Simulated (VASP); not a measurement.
A run of VASP 6.6.1 is set up as follows.

File POSCAR:

```
SnO2
1.0
    3.0314776121      0.0000000000      0.0000000000
   -1.5157388060      2.6253366231      0.0000000000
    0.0000000000      0.0000000000     28.8864204808
Sn O
1 2
Direct
    0.3333333333      0.6666666667      0.3115650832
    0.6666666667      0.3333333333      0.3534861056
    0.6666666667      0.3333333333      0.2696440608
```

The input INCAR.step1:

```
SYSTEM = SnO2
ALGO     = Normal         ! electronic algorithm
DIPOL    = 0.5 0.5 0.312
EDIFF    = 1E-5           ! SCF threshold, eV
ENCUT    = 1100           ! plane-wave cutoff, eV
GGA      = PE             ! functional
GGA_COMPAT= .False.      
IDIPOL   = 3            
ISMEAR   = 0              ! smearing method
LASPH    = .True.         ! aspherical terms in the spheres
LCHARG   = .False.        ! write CHGCAR
LDIPOL   = .True.       
LREAL    = .False.        ! projectors in reciprocal space
LWAVE    = .True.         ! write WAVECAR
NBANDS   = 20             ! bands
NELM     = 120            ! most SCF steps
NELMDL   = -8           
PREC     = Accurate       ! precision mode
SIGMA    = 0.01           ! smearing width, eV
```

INCAR.step2

```
SYSTEM = SnO2
ALGO     = Normal         ! electronic algorithm
DIPOL    = 0.5 0.5 0.312
EDIFF    = 1E-6           ! SCF threshold, eV
ENCUT    = 1100           ! plane-wave cutoff, eV
GGA_COMPAT= .False.      
IDIPOL   = 3            
ISIF     = 2              ! what is computed and relaxed
ISMEAR   = 0              ! smearing method
ISTART   = 1            
LASPH    = .True.         ! aspherical terms in the spheres
LCHARG   = .False.        ! write CHGCAR
LDIPOL   = .True.       
LMIXTAU  = .True.       
LREAL    = .False.        ! projectors in reciprocal space
LWAVE    = .False.        ! write WAVECAR
METAGGA  = R2SCAN         ! meta-GGA
NBANDS   = 20             ! bands
NELM     = 120            ! most SCF steps
PREC     = Accurate       ! precision mode
SIGMA    = 0.01           ! smearing width, eV
```

Contents of KPOINTS:

```
k-points
0
Gamma
  12 12 1
  0 0 0
```

Potentials or basis: VASP PAW PBE potentials, release 64 (Sn_d, O_h).

The run is started by

```console
$ cat potpaw_PBE.64/Sn_d/POTCAR potpaw_PBE.64/O_h/POTCAR > POTCAR
$ cp INCAR.step1 INCAR
$ mpirun -np 1 vasp_std > vasp.out
$ cp INCAR.step2 INCAR
$ mpirun -np 1 vasp_std > vasp.out
```

Question: Estimate the band gap on the k mesh.

Answer: 1.21 eV (least direct gap 1.99 eV).

Question: Predict the largest force.

Answer: 0.099 eV/Å.

Forces on the atoms (eV/Å):
```
Sn   0.000  0.000  0.000
O    0.000  0.000  0.099
O    0.000  0.000 -0.099
```

Caveat: the cell differs from its parent crystal (strain -1.0%); the PAW data sets were made with another functional, which shifts forces and pressure a little; spin-orbit coupling is left out, which moves the levels of the heavy elements.

Cost: the r2SCAN single point behind this (3 atoms in its input) took 29 min on one MPI rank of Intel Xeon 6975P-C (Granite Rapids). The host was shared with other jobs.
